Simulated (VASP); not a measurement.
Write the native input for VASP 6.6.1 that does the following.

```
Task                   : single point
Functional             : LDA
Potentials or basis    : VASP PAW LDA potentials, release 64 (Cs_sv)
Cutoff                 : 500 eV
k mesh                 : 12 × 12 × 12
Occupations            : gaussian, width 0.1 eV
Spin                   : no spin polarisation
Dipole correction      : no
Further INCAR settings : ALGO = Normal; EDIFF = 1e-06; NBANDS = 10
```

The structure of Cs lies in POSCAR:

```
Cs
1.0
    0.0000000000      3.6404451111      3.6404451111
    3.6404451111      0.0000000000      3.6404451111
    3.6404451111      3.6404451111      0.0000000000
Cs
1
Direct
    0.0000000000      0.0000000000      0.0000000000
```

This isn't the form of Cs at room conditions, which is bcc.

These files were run (other wordings do the same):

INCAR

```
  PREC = Accurate
  ENCUT = 500
  EDIFF = 1E-6
  ISMEAR = 0
  SIGMA = 0.1
  LREAL = F
  LASPH = T
  NELM = 120
  ALGO = Normal
  ISIF = 2
  LWAVE = F
  LCHARG = F
  GGA = CA
  NBANDS = 10
  GGA_COMPAT = F
```

KPOINTS

```
Automatic mesh
0
Gamma
  12 12 12
```

Potentials or basis: VASP PAW LDA potentials, release 64 (Cs_sv).

Command:

```console
$ cat potpaw_LDA.64/Cs_sv/POTCAR > POTCAR
$ mpirun -np 1 vasp_std > vasp.out
```

It gave:

```
Pressure               : 0.0 GPa
Band gap on the k mesh : zero (an odd number of electrons rules out a gap without spin polarisation)
```

Caveat: spin-orbit coupling is left out, which moves the levels of the heavy elements.

Wall time 40 s on 1 thread of Intel Xeon 8481C (shared host), peak memory 0.22 GiB.
